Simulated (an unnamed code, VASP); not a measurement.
# ZrC in VASP and in the unnamed code

```
Zr C
1.0
     0.00000    2.35021    2.35021
     2.35021    0.00000    2.35021
     2.35021    2.35021    0.00000
Zr C
1 1
Cartesian
  2.3502 2.3502 2.3502
  0.0000 0.0000 0.0250
```

Change from the starting cell: all C atoms moved +0.025 Å, as atom 2 along Cartesian [0 0 1].

Alike in both runs: task single point; functional PBE; k mesh 18 × 18 × 18; occupations gaussian, width 0.15 eV; no spin polarisation.

```csv
,VASP,unnamed code
version,VASP 6.6.1,unnamed code
potentials or method,"VASP PAW PBE potentials, release 64 (Zr_sv, C)","scalar-relativistic, plane waves, PAW"
plane-wave cutoff (eV),520,420
valence electrons in the cell,16,16
```

|  | VASP | unnamed code | unnamed code less VASP |
| --- | --- | --- | --- |
| gap on the k mesh at the Fermi level (eV) | none | none | - |
| pressure (GPa) | 1.5 | 1.2 | -0.25 |
| traceless stress, the component that is largest in VASP (GPa) | 0.11 | 0.11 | 0.000 |
| rms of the force components (eV/Å) | 0.101 | 0.101 | -0.0004 |

Atom by atom the forces differ by 0.000 eV/Å (rms over components). A gap of «none» marks a metal or a gap that the smearing closes.

Cost of the runs:

- unnamed code: 11 s of wall time on 1 thread of an Arm Neoverse V2, started by `dft run input.yaml --threads 1 --pin off --max-ram 2560MiB --backend cpu --events-out ev --progress --plain --runs-dir out`.

Each run was timed once on a host shared with other jobs, which can slow it. A time includes anything else that the run computed. The unnamed code was a development build. These times show the scale of the cost.
